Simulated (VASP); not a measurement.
# MnF2 (P4_2/mnm) in VASP: single point with PBE

Aim: the single point of MnF2 with PBE.

Everything below comes from runs of VASP 6.6.1. Logs are shortened: lines on timing, memory, paths and dates and some standing lists are left out, and cuts for length are marked.

### Step 1. The cell of the first run

The structure is tetragonal, space group P4_2/mnm (No. 136). The conventional cell has a = 4.919 Å, b = 4.919 Å, c = 3.341 Å, α = 90.00°, β = 90.00°, γ = 90.00°. Mn (site symmetry mmm) has 6 F at 2.11 to 2.16 Å within 2.8 Å. Within 2.8 Å of F (site symmetry m2m) lie 3 Mn at 2.11 to 2.16 Å and 1 F at 2.73 Å.

### Step 2. Single point, PBE, collinear spin, antiferromagnetic start

File INCAR:

```
SYSTEM = MnF2
PREC = Accurate
ENCUT = 520
EDIFF = 1E-6
ISMEAR = 0
SIGMA = 0.1
LREAL = .False.
LASPH = .True.
NELM = 150
ALGO = Normal
ISIF = 2
LWAVE = .False.
LCHARG = .False.
ISPIN = 2
MAGMOM = 4 -4 0 0 0 0
LORBIT = 11
LMAXMIX = 4
GGA = PE
NBANDS = 40
```

File KPOINTS:

```
regular mesh
0
Gamma
  6 6 9
  0 0 0
```

File POSCAR:

```
MnF2
1.0
    4.9186029212      0.0000000000      0.0000000000
    0.0000000000      4.9186029212      0.0000000000
    0.0000000000      0.0000000000      3.3411339594
Mn F
2 4
Direct
    0.0000000000      0.0000000000      0.0000000000
    0.5000000000      0.5000000000      0.5000000000
    0.3037019094      0.3037019094      0.0000000000
    0.1962980992      0.8037019008      0.5000000000
    0.6962980906      0.6962980906      0.0000000000
    0.8037019008      0.1962980992      0.5000000000
```

Potentials or basis: VASP PAW PBE potentials, release 64 (Mn_pv, F).

Launch:

```
cat potpaw_PBE.64/Mn_pv/POTCAR potpaw_PBE.64/F/POTCAR > POTCAR
mpirun -np 1 vasp_std > vasp.out
```

OUTCAR:

```text
SYSTEM = MnF2
   PREC = Accurate
   ENCUT = 520
   EDIFF = 1E-6
   ISMEAR = 0
   LREAL = .False.
   LASPH = .True.
   NELM = 150
   ISIF = 2
   ISPIN = 2
   LORBIT = 11
   GGA = PE

 ion  position               nearest neighbor table
   1  0.000  0.000  0.000-   3 2.11   5 2.11   4 2.16   6 2.16   4 2.16   6 2.16
   2  0.500  0.500  0.500-   4 2.11   6 2.11   5 2.16   3 2.16   3 2.16   5 2.16
   3  0.304  0.304  0.000-   1 2.11   2 2.16   2 2.16
   4  0.196  0.804  0.500-   2 2.11   1 2.16   1 2.16
   5  0.696  0.696  0.000-   1 2.11   2 2.16   2 2.16
   6  0.804  0.196  0.500-   2 2.11   1 2.16   1 2.16

  LATTYP: Found a simple tetragonal cell.
 ALAT       =     4.9186029212
 C/A-ratio  =     0.6792851574

  Lattice vectors:

 A1 = (   4.9186029212,   0.0000000000,   0.0000000000)
 A2 = (   0.0000000000,   4.9186029212,   0.0000000000)
 A3 = (   0.0000000000,   0.0000000000,   3.3411339594)

Analysis of symmetry for initial positions (statically):
=====================================================================
 Subroutine PRICEL returns:
 Original cell was already a primitive cell.

 Routine SETGRP: Setting up the symmetry group for a
 simple tetragonal supercell.

 Subroutine GETGRP returns: Found 16 space group operations
 (whereof  8 operations were pure point group operations)
 out of a pool of 16 trial point group operations.

The static configuration has the point symmetry D_2h.
 The point group associated with its full space group is D_4h.

Analysis of symmetry for dynamics (positions and initial velocities):
=====================================================================
 Subroutine PRICEL returns:
 Original cell was already a primitive cell.

 Routine SETGRP: Setting up the symmetry group for a
 simple tetragonal supercell.

 Subroutine GETGRP returns: Found 16 space group operations
 (whereof  8 operations were pure point group operations)
 out of a pool of 16 trial point group operations.

The dynamic configuration has the point symmetry D_2h.
 The point group associated with its full space group is D_4h.

Analysis of structural, dynamic, and magnetic symmetry:
=====================================================================
 Subroutine PRICEL returns:
 Original cell was already a primitive cell.

 Routine SETGRP: Setting up the symmetry group for a
 simple tetragonal supercell.

 Subroutine GETGRP returns: Found 16 space group operations
 (whereof  8 operations were pure point group operations)
 out of a pool of 16 trial point group operations.

The overall configuration has the point symmetry D_2h.
 The point group associated with its full space group is D_4h.

 Subroutine INISYM returns: Found 16 space group operations
 (whereof  8 operations are pure point group operations),
 and found     1 'primitive' translations

----------------------------------------------------------------------------------------

                                     Primitive cell

  volume of cell :      80.8309

  direct lattice vectors                    reciprocal lattice vectors
     4.918602921  0.000000000  0.000000000     0.203309764  0.000000000  0.000000000
     0.000000000  4.918602921  0.000000000     0.000000000  0.203309764  0.000000000
     0.000000000  0.000000000  3.341133959     0.000000000  0.000000000  0.299299583

  length of vectors
     4.918602921  4.918602921  3.341133959     0.203309764  0.203309764  0.299299583

  position of ions in fractional coordinates (direct lattice)
     0.000000000  0.000000000  0.000000000
     0.500000000  0.500000000  0.500000000
     0.303701909  0.303701909  0.000000000
     0.196298099  0.803701901  0.500000000
     0.696298091  0.696298091  0.000000000
     0.803701901  0.196298099  0.500000000

  ion indices of the primitive-cell ions
   primitive index   ion index
                 1           1
                 2           2
                 3           3
                 4           4
                 5           5
                 6           6

----------------------------------------------------------------------------------------

 KPOINTS: regular mesh

Automatic generation of k-mesh.
 Grid dimensions read from file:
 generate k-points for:    6    6    9

 Generating k-lattice:

  Cartesian coordinates                     Fractional coordinates (reciprocal lattice)
     0.033884961  0.000000000  0.000000000     0.166666667  0.000000000  0.000000000
     0.000000000  0.033884961  0.000000000     0.000000000  0.166666667  0.000000000
     0.000000000  0.000000000  0.033255509     0.000000000  0.000000000  0.111111111

  Length of vectors
     0.033884961  0.033884961  0.033255509

  Shift w.r.t. Gamma in fractional coordinates (k-lattice)
     0.000000000  0.000000000  0.000000000

 Subroutine IBZKPT returns following result:
 ===========================================

 Found     50 irreducible k-points:

 Following reciprocal coordinates:
            Coordinates               Weight
  0.000000  0.000000  0.000000      1.000000
  0.166667  0.000000  0.000000      4.000000
  0.333333  0.000000  0.000000      4.000000
  0.500000  0.000000  0.000000      2.000000
  0.166667  0.166667  0.000000      4.000000
  0.333333  0.166667  0.000000      8.000000
[... 16 lines left out ...]
  0.333333  0.000000  0.222222      8.000000
  0.500000  0.000000  0.222222      4.000000
 [... further k-points ...]
   k-points           NKPTS =     50   k-points in BZ     NKDIM =     50   number of bands    NBANDS=     40
   number of dos      NEDOS =    301   number of ions     NIONS =      6
   total plane-waves  NPLWV =  44800
   dimension x,y,z NGX =    40 NGY =   40 NGZ =   28
   dimension x,y,z NGXF=    80 NGYF=   80 NGZF=   56
   ions per type =               2   4
   NGX,Y,Z   is equivalent  to a cutoff of  13.52, 13.52, 13.93 a.u.
   NGXF,Y,Z  is equivalent  to a cutoff of  27.04, 27.04, 27.86 a.u.
 SYSTEM =  MnF2
   PREC   = accura    normal or accurate (medium, high low for compatibility)
   ISTART =      0    job   : 0-new  1-cont  2-samecut
   ICHARG =      2    charge: 1-file 2-atom 10-const
   ISPIN  =      2    spin polarized calculation?
   LNONCOLLINEAR =      F non collinear calculations
   LSORBIT =      F    spin-orbit coupling
   LASPH  =      T    aspherical Exc in radial PAW
   ENCUT  =  520.0 eV  38.22 Ry    6.18 a.u.   9.15  9.15  6.21*2*pi/ulx,y,z
   NELM   =    150;   NELMIN=  2; NELMDL= -5     # of ELM steps
   EDIFF  = 0.1E-05   stopping-criterion for ELM
   LREAL  =      F    real-space projection
   EDIFFG = 0.1E-04   stopping-criterion for IOM
   NSW    =      0    number of steps for IOM
   IBRION =     -1    ionic relax: 0-MD 1-quasi-New 2-CG
   NFREE  =      0    steps in history (QN), initial steepest desc. (CG)
   ISIF   =      2    stress and relaxation
   ISYM   =      2    0-nonsym 1-usesym 2-fastsym
   POTIM  = 0.5000    time-step for ionic-motion
   TEBEG  =    0.0;   TEEND  =   0.0 temperature during run
   PSTRESS=    0.0 pullay stress
   NELECT =      54.0000    total number of electrons
   NUPDOWN=      -1.0000    fix difference up-down
   EMIN   =  10.00;   EMAX   =-10.00  energy-range for DOS
   EFERMI =   0.00;   METHOD = LEGACY
   ISMEAR =     0;   SIGMA  =   0.10  broadening in eV -4-tet -1-fermi 0-gaus
   EFERMI_NEDOS =   21; number of points for ismear=-14 and -15
   IALGO  =     38    algorithm
   IMIX   =      4    mixing-type and parameters
     AMIX     =   0.40;   BMIX     =  1.00
     AMIX_MAG =   1.60;   BMIX_MAG =  1.00
  volume/ion in A,a.u.               =      13.47        90.91
  Fermi-wavevector in a.u.,A,eV,Ry     =   1.431134  2.704451 27.866695  2.048144
  Thomas-Fermi vector in A             =   2.550904
   LORBIT       =     11    0 simple, 1 ext, 2 COOP (PROOUT), +10 PAW based schemes
   GGA     = PE    functional components
   LHFCALC =     F    Hartree Fock is set to
   AEXX    =    0.0000 exact exchange contribution
   IVDW    =     0    specifies the selected vdW correction
   LEPSILON=     F    determine dielectric tensor
   LRPA    =     F    only Hartree local field effects (RPA)
 spin polarized calculation
 Gauss-broadening in eV      SIGMA  =   0.10
  energy-cutoff  :      520.00
  volume of cell :       80.83
 maximum number of plane-waves:      2194
 NGX is ok and might be reduce to    40

 number of electron      54.0000016 magnetization      -0.0000000

 Free energy of the ion-electron system (eV)
  ---------------------------------------------------
  ext. energy  EPLUGINS =         0.00000000
  ---------------------------------------------------
  free energy    TOTEN  =       -39.44214417 eV

  energy without entropy =      -39.44214417  energy(sigma->0) =      -39.44214417

 E-fermi :   2.8191     XC(G=0):  -9.6171

 val. band max:        2.3667892678   @ k =   0.5000   0.0000   0.0000
 cond. band min:       4.6356898698   @ k =   0.0000   0.0000   0.0000
 fundamental gap:      2.2689006020
 Fermi energy:         2.8191482405

 spin component 1

 k-point     1 :       0.0000    0.0000    0.0000
  band No.  band energies     occupation
      1     -47.0534      1.00000
      2     -46.9845      1.00000
      3     -46.9822      1.00000
      4     -42.1216      1.00000
      5     -42.0558      1.00000
      6     -42.0532      1.00000
[... 31 lines left out ...]
     38      14.5906      0.00000
     39      15.0520      0.00000

 k-point     2 :       0.1667    0.0000    0.0000
  band No.  band energies     occupation
      1     -47.0534      1.00000
      2     -46.9845      1.00000
      3     -46.9822      1.00000
      4     -42.1216      1.00000
      5     -42.0558      1.00000
      6     -42.0532      1.00000
[... 913 lines left out ...]
     38      13.6056      0.00000
     39      14.4866      0.00000

 k-point    24 :       0.5000    0.0000    0.2222
  band No.  band energies     occupation
      1     -47.0522      1.00000
      2     -46.9897      1.00000
      3     -46.9841      1.00000
      4     -42.1197      1.00000
      5     -42.0638      1.00000
      6     -42.0552      1.00000
[... 31 lines left out ...]
     38      13.4861      0.00000
     39      14.2047      0.00000

 [... further k-points ...]

 spin component 2

 k-point     1 :       0.0000    0.0000    0.0000
  band No.  band energies     occupation
      1     -47.0534      1.00000
      2     -46.9845      1.00000
      3     -46.9822      1.00000
      4     -42.1216      1.00000
      5     -42.0558      1.00000
      6     -42.0532      1.00000
[... 31 lines left out ...]
     38      14.5906      0.00000
     39      15.0520      0.00000

 k-point     2 :       0.1667    0.0000    0.0000
  band No.  band energies     occupation
      1     -47.0534      1.00000
      2     -46.9846      1.00000
      3     -46.9822      1.00000
      4     -42.1216      1.00000
      5     -42.0558      1.00000
      6     -42.0532      1.00000
[... 913 lines left out ...]
     38      13.6056      0.00000
     39      14.4866      0.00000

 k-point    24 :       0.5000    0.0000    0.2222
  band No.  band energies     occupation
      1     -47.0522      1.00000
      2     -46.9897      1.00000
      3     -46.9841      1.00000
      4     -42.1197      1.00000
      5     -42.0638      1.00000
      6     -42.0552      1.00000
[... 31 lines left out ...]
     38      13.4861      0.00000
     39      14.2047      0.00000

 [... further k-points ...]

 [bands above 39 left out]

------------------------ aborting loop because EDIFF is reached ----------------------------------------

  FORCE on cell =-STRESS in cart. coord.  units (eV):
  Direction    XX          YY          ZZ          XY          YZ          ZX
  --------------------------------------------------------------------------------------
  -------------------------------------------------------------------------------------
  Total        0.0751760      0.0751760     -0.2230276     -0.0000000      0.0000000      0.0000000
  in kB        1.4900904      1.4900904     -4.4207069     -0.0000000      0.0000000      0.0000000
  external PRESSURE =      -0.4801754 kB  Pullay stress =       0.0000000 kB

 VOLUME and BASIS-vectors are now :
 -----------------------------------------------------------------------------
  energy-cutoff  :      520.00
  volume of cell :       80.83
      direct lattice vectors                 reciprocal lattice vectors
     4.918602921  0.000000000  0.000000000     0.203309764  0.000000000  0.000000000
     0.000000000  4.918602921  0.000000000     0.000000000  0.203309764  0.000000000
     0.000000000  0.000000000  3.341133959     0.000000000  0.000000000  0.299299583

 POSITION                                       TOTAL-FORCE (eV/Angst)
 -----------------------------------------------------------------------------------
      0.00000      0.00000      0.00000         0.000000      0.000000      0.000000
      2.45930      2.45930      1.67057         0.000000      0.000000      0.000000
      1.49379      1.49379      0.00000         0.001545      0.001545      0.000000
      0.96551      3.95309      1.67057        -0.001545      0.001545      0.000000
      3.42481      3.42481      0.00000        -0.001545     -0.001545      0.000000
      3.95309      0.96551      1.67057         0.001545     -0.001545      0.000000
 -----------------------------------------------------------------------------------
    total drift:                               -0.000000      0.000000      0.000000

  FREE ENERGIE OF THE ION-ELECTRON SYSTEM (eV)
  ---------------------------------------------------
  free  energy   TOTEN  =       -39.4421441723 eV

  energy  without entropy=      -39.4421441723  energy(sigma->0) =      -39.44214417

 total charge

# of ion       s       p       d       tot
------------------------------------------
    1        0.157   6.135   4.946  11.238
    2        0.157   6.135   4.946  11.238
    3        1.735   4.358   0.000   6.093
    4        1.735   4.358   0.000   6.093
    5        1.735   4.358   0.000   6.093
    6        1.735   4.358   0.000   6.093
--------------------------------------------------
tot          7.252  29.703   9.893  46.848

 magnetization (x)

# of ion       s       p       d       tot
------------------------------------------
    1        0.018   0.016   4.512   4.545
    2       -0.018  -0.016  -4.512  -4.545
    3       -0.002  -0.023   0.000  -0.026
    4        0.002   0.023   0.000   0.026
    5       -0.002  -0.023   0.000  -0.026
    6        0.002   0.023   0.000   0.026
--------------------------------------------------
tot          0.000   0.000  -0.000  -0.000
```

Run time: 4.9 min. Hardware: 1 thread of Intel Xeon (Emerald Rapids), shared host; peak memory 0.37 GiB.

Results:

- Free energy: -39.4421 eV
- Pressure: 0.0 GPa
- Band gap on the k mesh: 2.27 eV (least direct gap 2.33 eV)
- Net moment: 0.00 μB per cell
- Site moments: Mn +4.54, -4.54; F -0.03, +0.03 (each value once) μB
- Valence electrons inside the program's atomic spheres: Mn 11.24; F 6.09

Forces on the atoms (eV/Å):
```
Mn   0.000  0.000  0.000
Mn   0.000  0.000  0.000
F    0.002  0.002  0.000
F   -0.002  0.002  0.000
F   -0.002 -0.002  0.000
F    0.002 -0.002  0.000
```
